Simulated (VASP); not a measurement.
Write the native input for VASP 6.6.1 that does the following.

| Property | Result |
| --- | --- |
| Task | single point |
| Functional | PBEsol |
| Potentials or basis | VASP PAW PBE potentials, release 64 (La) |
| Cutoff | 520 eV |
| k mesh | 12 × 12 × 4 |
| Occupations | gaussian, width 0.15 eV |
| Spin | no spin polarisation |
| Dipole correction | no |
| Further INCAR settings | ALGO = Fast; EDIFF = 1e-06; NBANDS = 30 |

The structure of La lies in POSCAR:

```
La
1.0
    3.5880000000      0.0000000000      0.0000000000
   -1.7940000000      3.1072991488      0.0000000000
    0.0000000000      0.0000000000     10.5866000000
La
4
Direct
    0.0000000000      0.0000000000      0.0000000000
    0.0000000000      0.0000000000      0.5000000000
    0.3333333333      0.6666666667      0.2500000000
    0.6666666667      0.3333333333      0.7500000000
```

One way to write it, as run:

INCAR

```
SYSTEM = La
PREC = Accurate ; ENCUT = 520
EDIFF = 1E-6 ; ISMEAR = 0
SIGMA = 0.15 ; LREAL = .False.
LASPH = .True. ; NELM = 80
ALGO = Fast ; ISIF = 2
LWAVE = .False. ; LCHARG = .False.
GGA = PS ; NBANDS = 30
```

KPOINTS

```
Automatic mesh
0
Gamma
  12 12 4
  0 0 0
```

Potentials or basis: VASP PAW PBE potentials, release 64 (La).

Launch:

```bash
$ cat potpaw_PBE.64/La/POTCAR > POTCAR
$ mpirun -np 1 vasp_std > vasp.out
```

It gave:

```yaml
Pressure: 5.0 GPa
Band_gap_on_the_k_mesh: zero (bands 22 and 23 overlap by 1.07 eV)
```

Caveat: the stress differs along the axes, from 3 to 9 GPa; the PAW data sets were made with another functional, which shifts forces and pressure a little; spin-orbit coupling is left out, which moves the levels of the heavy elements.

It took 13 min on 1 thread of Intel(R) Xeon(R) 6975P-C (Granite Rapids), on a shared host, peak memory 0.37 GiB.
